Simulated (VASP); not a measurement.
# ScTiTe3 (P4/mmm) in VASP: single point with PBE

Aim: the single point of ScTiTe3 with PBE.

All numbers are computed with VASP 6.6.1; they aren't measurements. Logs are shortened: lines on timing, memory, paths and dates and some standing lists are left out, and cuts for length are marked.

### Step 1. The cell of the first run

It takes space group P4/mmm (No. 123, tetragonal). The conventional cell has a = 3.812 Å, b = 3.812 Å, c = 10.126 Å, α = 90.00°, β = 90.00°, γ = 90.00°. Sc (site symmetry 4/mmm) has 4 Te at 2.70 Å within 3.6 Å. Within 4.1 Å of Ti (site symmetry 4/mmm) lie 8 Te at 3.09 Å and 4 Ti at 3.81 Å. Within 4.0 Å of Te (site symmetry 4mm) lie 6 Te at 3.02 to 3.81 Å and 4 Ti at 3.09 Å. Within 3.6 Å of Te (site symmetry 4/mmm) lie 4 Sc at 2.70 Å and 2 Te at 3.55 Å.

The cell was generated, and may not be a known phase.

### Step 2. Single point, PBE

Input file INCAR:

```
SYSTEM = ScTiTe3
ALGO = Normal ; EDIFF = 1E-6
ENCUT = 500 ; GGA = PE
GGA_COMPAT = .FALSE. ; ISIF = 2
ISMEAR = 0 ; LASPH = .TRUE.
LCHARG = .TRUE. ; LELF = .TRUE.
LREAL = .FALSE. ; LVHAR = .TRUE.
LWAVE = .FALSE. ; NBANDS = 28
NELM = 120 ; PREC = Accurate
SIGMA = 0.2
```

Input file KPOINTS:

```
k-points
0
G
  4 4 2
  0 0 0
```

Input file POSCAR:

```
ScTiTe3
1.0
    3.8118661351      0.0000000000      0.0000000000
    0.0000000000      3.8118661351      0.0000000000
    0.0000000000      0.0000000000     10.1260045871
Sc Ti Te
1 1 3
Direct
    0.0000000000      0.0000000000      0.5000000000
    0.0000000000      0.0000000000      0.0000000000
    0.5000000000      0.5000000000      0.1491932258
    0.5000000000      0.5000000000      0.8508067742
    0.5000000000      0.5000000000      0.5000000000
```

Potentials or basis: VASP PAW PBE potentials, release 64 (Sc_sv, Ti_sv, Te).

Command:

```console
$ cat potpaw_PBE.64/Sc_sv/POTCAR potpaw_PBE.64/Ti_sv/POTCAR potpaw_PBE.64/Te/POTCAR > POTCAR
$ mpirun -np 1 vasp_std > vasp.out
```

OUTCAR:

```text
SYSTEM = ScTiTe3
   EDIFF = 1E-6
   ENCUT = 500
   GGA = PE
   ISIF = 2
   ISMEAR = 0
   LASPH = .TRUE.
   LREAL = .FALSE.
   NELM = 120
   PREC = Accurate

 ion  position               nearest neighbor table
   1  0.000  0.000  0.500-   5 2.70   5 2.70   5 2.70   5 2.70
   2  0.000  0.000  0.000-   3 3.09   4 3.09   3 3.09   4 3.09   3 3.09   4 3.09   3 3.09   4 3.09

   3  0.500  0.500  0.149-   4 3.02   2 3.09   2 3.09   2 3.09   2 3.09   5 3.55
   4  0.500  0.500  0.851-   3 3.02   2 3.09   2 3.09   2 3.09   2 3.09   5 3.55
   5  0.500  0.500  0.500-   1 2.70   1 2.70   1 2.70   1 2.70   4 3.55   3 3.55

  LATTYP: Found a simple tetragonal cell.
 ALAT       =     3.8118661351
 C/A-ratio  =     2.6564428624

  Lattice vectors:

 A1 = (   3.8118661351,   0.0000000000,   0.0000000000)
 A2 = (   0.0000000000,   3.8118661351,   0.0000000000)
 A3 = (   0.0000000000,   0.0000000000,  10.1260045871)

Analysis of symmetry for initial positions (statically):
=====================================================================
 Subroutine PRICEL returns:
 Original cell was already a primitive cell.

 Routine SETGRP: Setting up the symmetry group for a
 simple tetragonal supercell.

 Subroutine GETGRP returns: Found 16 space group operations
 (whereof 16 operations were pure point group operations)
 out of a pool of 16 trial point group operations.

The static configuration has the point symmetry D_4h.

Analysis of symmetry for dynamics (positions and initial velocities):
=====================================================================
 Subroutine PRICEL returns:
 Original cell was already a primitive cell.

 Routine SETGRP: Setting up the symmetry group for a
 simple tetragonal supercell.

 Subroutine GETGRP returns: Found 16 space group operations
 (whereof 16 operations were pure point group operations)
 out of a pool of 16 trial point group operations.

The dynamic configuration has the point symmetry D_4h.

 Subroutine INISYM returns: Found 16 space group operations
 (whereof 16 operations are pure point group operations),
 and found     1 'primitive' translations

----------------------------------------------------------------------------------------

                                     Primitive cell

  volume of cell :     147.1341

  direct lattice vectors                    reciprocal lattice vectors
     3.811866135  0.000000000  0.000000000     0.262338698  0.000000000  0.000000000
     0.000000000  3.811866135  0.000000000     0.000000000  0.262338698  0.000000000
     0.000000000  0.000000000 10.126004587     0.000000000  0.000000000  0.098755634

  length of vectors
     3.811866135  3.811866135 10.126004587     0.262338698  0.262338698  0.098755634

  position of ions in fractional coordinates (direct lattice)
     0.000000000  0.000000000  0.500000000
     0.000000000  0.000000000  0.000000000
     0.500000000  0.500000000  0.149193226
     0.500000000  0.500000000  0.850806774
     0.500000000  0.500000000  0.500000000

  ion indices of the primitive-cell ions
   primitive index   ion index
                 1           1
                 2           2
                 3           3
                 4           4
                 5           5

----------------------------------------------------------------------------------------

 KPOINTS: k-points

Automatic generation of k-mesh.
 Grid dimensions read from file:
 generate k-points for:    4    4    2

 Generating k-lattice:

  Cartesian coordinates                     Fractional coordinates (reciprocal lattice)
     0.065584675  0.000000000  0.000000000     0.250000000  0.000000000  0.000000000
     0.000000000  0.065584675  0.000000000     0.000000000  0.250000000  0.000000000
     0.000000000  0.000000000  0.049377817     0.000000000  0.000000000  0.500000000

  Length of vectors
     0.065584675  0.065584675  0.049377817

  Shift w.r.t. Gamma in fractional coordinates (k-lattice)
     0.000000000  0.000000000  0.000000000

 Subroutine IBZKPT returns following result:
 ===========================================

 Found     12 irreducible k-points:

 Following reciprocal coordinates:
            Coordinates               Weight
  0.000000  0.000000  0.000000      1.000000
  0.250000  0.000000  0.000000      4.000000
  0.500000  0.000000  0.000000      2.000000
  0.250000  0.250000  0.000000      4.000000
  0.500000  0.250000  0.000000      4.000000
  0.500000  0.500000  0.000000      1.000000
  0.000000  0.000000  0.500000      1.000000
  0.250000  0.000000  0.500000      4.000000
  0.500000  0.000000  0.500000      2.000000
  0.250000  0.250000  0.500000      4.000000
  0.500000  0.250000  0.500000      4.000000
  0.500000  0.500000  0.500000      1.000000
   k-points           NKPTS =     12   k-points in BZ     NKDIM =     12   number of bands    NBANDS=     28
   number of dos      NEDOS =    301   number of ions     NIONS =      5
   total plane-waves  NPLWV =  62720
   dimension x,y,z NGX =    28 NGY =   28 NGZ =   80
   dimension x,y,z NGXF=    56 NGYF=   56 NGZF=  160
   ions per type =               1   1   3
   NGX,Y,Z   is equivalent  to a cutoff of  12.21, 12.21, 13.13 a.u.
   NGXF,Y,Z  is equivalent  to a cutoff of  24.42, 24.42, 26.27 a.u.
 SYSTEM =  ScTiTe3
   PREC   = accura    normal or accurate (medium, high low for compatibility)
   ISTART =      0    job   : 0-new  1-cont  2-samecut
   ICHARG =      2    charge: 1-file 2-atom 10-const
   ISPIN  =      1    spin polarized calculation?
   LNONCOLLINEAR =      F non collinear calculations
   LSORBIT =      F    spin-orbit coupling
   LASPH  =      T    aspherical Exc in radial PAW
   ENCUT  =  500.0 eV  36.75 Ry    6.06 a.u.   6.95  6.95 18.46*2*pi/ulx,y,z
   NELM   =    120;   NELMIN=  2; NELMDL= -5     # of ELM steps
   EDIFF  = 0.1E-05   stopping-criterion for ELM
   LREAL  =      F    real-space projection
   EDIFFG = 0.1E-04   stopping-criterion for IOM
   NSW    =      0    number of steps for IOM
   IBRION =     -1    ionic relax: 0-MD 1-quasi-New 2-CG
   NFREE  =      0    steps in history (QN), initial steepest desc. (CG)
   ISIF   =      2    stress and relaxation
   ISYM   =      2    0-nonsym 1-usesym 2-fastsym
   POTIM  = 0.5000    time-step for ionic-motion
   TEBEG  =    0.0;   TEEND  =   0.0 temperature during run
   PSTRESS=    0.0 pullay stress
   NELECT =      41.0000    total number of electrons
   NUPDOWN=      -1.0000    fix difference up-down
   EMIN   =  10.00;   EMAX   =-10.00  energy-range for DOS
   EFERMI =   0.00;   METHOD = LEGACY
   ISMEAR =     0;   SIGMA  =   0.20  broadening in eV -4-tet -1-fermi 0-gaus
   EFERMI_NEDOS =   21; number of points for ismear=-14 and -15
   IALGO  =     38    algorithm
   IMIX   =      4    mixing-type and parameters
     AMIX     =   0.40;   BMIX     =  1.00
     AMIX_MAG =   1.60;   BMIX_MAG =  1.00
  volume/ion in A,a.u.               =      29.43       198.58
  Fermi-wavevector in a.u.,A,eV,Ry     =   1.069297  2.020678 15.556846  1.143396
  Thomas-Fermi vector in A             =   2.204972
   LORBIT       =      0    0 simple, 1 ext, 2 COOP (PROOUT), +10 PAW based schemes
   GGA     = PE    functional components
   LHFCALC =     F    Hartree Fock is set to
   AEXX    =    0.0000 exact exchange contribution
   IVDW    =     0    specifies the selected vdW correction
   LEPSILON=     F    determine dielectric tensor
   LRPA    =     F    only Hartree local field effects (RPA)
 non-spin polarized calculation
 Gauss-broadening in eV      SIGMA  =   0.20
  energy-cutoff  :      500.00
  volume of cell :      147.13
 maximum number of plane-waves:      3758
 NGX is ok and might be reduce to    28

 number of electron      41.0000012 magnetization

 Free energy of the ion-electron system (eV)
  ---------------------------------------------------
  ext. energy  EPLUGINS =         0.00000000
  ---------------------------------------------------
  free energy    TOTEN  =       -25.09007911 eV

  energy without entropy =      -24.95817781  energy(sigma->0) =      -25.02412846

 E-fermi :   6.2340     XC(G=0):  -9.3239

 val. band max:        6.1835492044   @ k =   0.5000   0.2500   0.5000
 cond. band min:       6.2581339198   @ k =   0.2500   0.2500   0.0000
 fundamental gap:      0.0745847154
 Fermi energy:         6.2339957573

 k-point     1 :       0.0000    0.0000    0.0000
  band No.  band energies     occupation
      1     -51.4300      2.00000
      2     -44.2868      2.00000
      3     -27.6847      2.00000
      4     -27.6847      2.00000
      5     -27.6702      2.00000
      6     -23.0429      2.00000
[... 20 lines left out ...]
     27       7.1188      0.00000
     28       7.1188      0.00000

 k-point     2 :       0.2500    0.0000    0.0000
  band No.  band energies     occupation
      1     -51.4294      2.00000
      2     -44.2852      2.00000
      3     -27.6963      2.00000
      4     -27.6835      2.00000
      5     -27.6689      2.00000
      6     -23.0401      2.00000
[... 20 lines left out ...]
     27       7.5471      0.00000
     28       7.8950      0.00000

 k-point     3 :       0.5000    0.0000    0.0000
  band No.  band energies     occupation
      1     -51.4289      2.00000
      2     -44.2835      2.00000
      3     -27.7079      2.00000
      4     -27.6824      2.00000
      5     -27.6677      2.00000
      6     -23.0373      2.00000
[... 20 lines left out ...]
     27       7.9760      0.00000
     28       8.4753      0.00000

 k-point     4 :       0.2500    0.2500    0.0000
  band No.  band energies     occupation
      1     -51.4289      2.00000
      2     -44.2832      2.00000
      3     -27.6952      2.00000
      4     -27.6944      2.00000
      5     -27.6677      2.00000
      6     -23.0378      2.00000
[... 206 lines left out ...]
     27       7.6012      0.00000
     28       7.9600      0.00000

 k-point    11 :       0.5000    0.2500    0.5000
  band No.  band energies     occupation
      1     -51.4283      2.00000
      2     -44.2812      2.00000
      3     -27.7060      2.00000
      4     -27.6933      2.00000
      5     -27.6665      2.00000
      6     -23.0354      2.00000
[... 20 lines left out ...]
     27       7.7733      0.00000
     28       7.8347      0.00000

 k-point    12 :       0.5000    0.5000    0.5000
  band No.  band energies     occupation
      1     -51.4278      2.00000
      2     -44.2789      2.00000
      3     -27.7041      2.00000
      4     -27.7041      2.00000
      5     -27.6653      2.00000
      6     -23.0335      2.00000
[... 20 lines left out ...]
     27       7.9116      0.00000
     28       8.0093      0.00000

------------------------ aborting loop because EDIFF is reached ----------------------------------------

  FORCE on cell =-STRESS in cart. coord.  units (eV):
  Direction    XX          YY          ZZ          XY          YZ          ZX
  --------------------------------------------------------------------------------------
  -------------------------------------------------------------------------------------
  Total       -0.0153741     -0.0153741      0.3729590      0.0000000      0.0000000      0.0000000
  in kB       -0.1674121     -0.1674121      4.0612361      0.0000000      0.0000000      0.0000000
  external PRESSURE =       1.2421373 kB  Pullay stress =       0.0000000 kB

 VOLUME and BASIS-vectors are now :
 -----------------------------------------------------------------------------
  energy-cutoff  :      500.00
  volume of cell :      147.13
      direct lattice vectors                 reciprocal lattice vectors
     3.811866135  0.000000000  0.000000000     0.262338698  0.000000000  0.000000000
     0.000000000  3.811866135  0.000000000     0.000000000  0.262338698  0.000000000
     0.000000000  0.000000000 10.126004587     0.000000000  0.000000000  0.098755634

 POSITION                                       TOTAL-FORCE (eV/Angst)
 -----------------------------------------------------------------------------------
      0.00000      0.00000      5.06300         0.000000     -0.000000      0.000000
      0.00000      0.00000      0.00000         0.000000     -0.000000      0.000000
      1.90593      1.90593      1.51073         0.000000      0.000000      0.023850
      1.90593      1.90593      8.61527        -0.000000      0.000000     -0.023850
      1.90593      1.90593      5.06300         0.000000     -0.000000      0.000000
 -----------------------------------------------------------------------------------
    total drift:                               -0.000000      0.000000      0.000000

  FREE ENERGIE OF THE ION-ELECTRON SYSTEM (eV)
  ---------------------------------------------------
  free  energy   TOTEN  =       -25.0900791069 eV

  energy  without entropy=      -24.9581778141  energy(sigma->0) =      -25.02412846
```

Wall time 61 s (1 thread of Intel Xeon 8481C, shared host); peak memory 0.26 GiB.

Results:

* Free energy: -25.0901 eV
* Pressure: 0.1 GPa
* Largest force: 0.024 eV/Å
* Band gap on the k mesh: zero (an odd number of electrons rules out a gap without spin polarisation)

Forces on the atoms (eV/Å):
```
Sc   0.000  0.000  0.000
Ti   0.000  0.000  0.000
Te   0.000  0.000  0.024
Te   0.000  0.000 -0.024
Te   0.000  0.000  0.000
```

Stress tensor (GPa, compression positive):
```
-0.02  0.00  0.00
 0.00 -0.02  0.00
 0.00  0.00  0.41
```

Caveat: the k points lie up to 0.41 Å⁻¹ apart, too coarse for converged energies and pressures of a metal; spin-orbit coupling is left out, which moves the levels of the heavy elements; this functional lacks dispersion, which binds layers or chains, so the pressure and a relaxed spacing across them are unreliable; an odd number of electrons without spin polarisation forces a metal; a magnetic or distorted state may lie lower.

The gap in the log of VASP goes by the Fermi energy; the results here count the filled bands.